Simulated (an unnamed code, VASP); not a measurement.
Zr2NbN3: VASP beside the unnamed code

```
CELL_PARAMETERS angstrom
3.30621 0.00000 0.00000
0.00000 3.30621 0.00000
0.00000 0.00000 7.29733
ATOMIC_POSITIONS crystal
Zr 0.00000 0.50000 0.73650
Zr 0.50000 0.00000 0.26350
Nb 0.00000 0.00000 0.00000
N 0.50000 0.50000 0.00000
N 0.00000 0.50000 0.38350
N 0.50000 0.00000 0.61650
```

Change from the starting cell: species swapped into the Zr2CuSb3 type (P-4m2, No. 115).

Alike in both runs: task single point; functional PBE; k mesh 6 × 6 × 4; occupations gaussian, width 0.1 eV; no spin polarisation.

```csv
,VASP,unnamed code
version,VASP 6.6.1,unnamed code
potentials or method,"VASP PAW PBE potentials, release 64 (Zr_sv, Nb_sv, N)","scalar-relativistic, plane waves, PAW"
plane-wave cutoff (eV),520,420
valence electrons in the cell,52,52
```

|  | VASP | unnamed code | unnamed code less VASP |
| --- | --- | --- | --- |
| gap on the k mesh at the Fermi level (eV) | none | none | - |
| pressure (GPa) | -8.5 | -8.5 | -0.03 |
| traceless stress, the component that is largest in VASP (GPa) | 18.00 | 17.86 | -0.139 |
| rms of the force components (eV/Å) | 2.756 | 2.748 | -0.0081 |

Atom by atom the forces differ by 0.008 eV/Å (rms over components). A gap of «none» marks a metal or a gap that the smearing closes.

Cost of the runs:

- unnamed code: 13 s of wall time on 1 thread of an Intel Xeon Platinum 8175M (Skylake/Cascade Lake), started by `dft run input.yaml --threads 1 --pin off --max-ram 2560MiB --backend cpu --events-out ev --progress --plain --runs-dir out`.

Each time is that of a single run on a host shared with other jobs, which can slow it. A time includes anything else that the run computed. The unnamed code was a development build. These times show the scale of the cost.
